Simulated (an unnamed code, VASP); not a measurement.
One calculation of Ta2As5, two programs

```xyz
7
Lattice="2.3446 1.3536 6.5397 -2.3446 1.3536 6.5397 0.0000 -2.7073 6.5397" Properties=species:S:1:pos:R:3 pbc="T T T"
Ta    0.0000    0.0000    5.4560
Ta    0.0000    0.0000   14.1632
As    0.0000    0.0000   11.5064
As    0.0000    0.0000    2.5386
As    0.0000    0.0000    8.1127
As    0.0000    0.0000   17.0806
As    0.0000    0.0000    0.0000
```

Change from the starting cell: species swapped into the Cu5Ge2 type (R-3m, No. 166).

Alike in both runs: functional PBE; k mesh 6 × 6 × 6; occupations gaussian, width 0.1 eV; no spin polarisation.

The unnamed code relaxed the structure, and its values are those at the end. VASP's run is a single point on that final structure, the one shown.

|  | VASP | unnamed code |
| --- | --- | --- |
| version | VASP 6.6.1 | unnamed code |
| potentials or method | VASP PAW PBE potentials, release 64 (Ta_pv, As) | scalar-relativistic, plane waves, PAW |
| plane-wave cutoff (eV) | 520 | 420 |
| valence electrons in the cell | 47 | 101 |

```tsv
	VASP	unnamed code	unnamed code less VASP
gap on the k mesh at the Fermi level (eV)	none	none	-
pressure (GPa)	0.3	0.0	-0.29
rms of the force components (eV/Å)	0.010	0.004	-0.0060
```

A gap of «none» marks a metal or a gap that the smearing closes. VASP's potentials hold 47 valence electrons a cell and the unnamed code's 101, so a difference there can come from the potentials and not from the codes.

Spin-orbit coupling is off throughout.

Cost of the runs:

|  | unnamed code | VASP |
| --- | --- | --- |
| wall time | 195 s | not given |
| run on | 1 thread | 1 core |
| processor | AMD EPYC 7B13 (Zen 3) | Intel Xeon 6975P-C (Granite Rapids) |
| launch command | `dft run input.yaml --threads 1 --pin off --max-ram 2560MiB --backend cpu --events-out ev --progress --plain --runs-dir out` | `mpirun -np 1 vasp_std > vasp.out` |

Each run was timed once on a shared host, so it is rough. The unnamed code's time covers its whole relaxation, of 13 steps. The unnamed code was a development build.
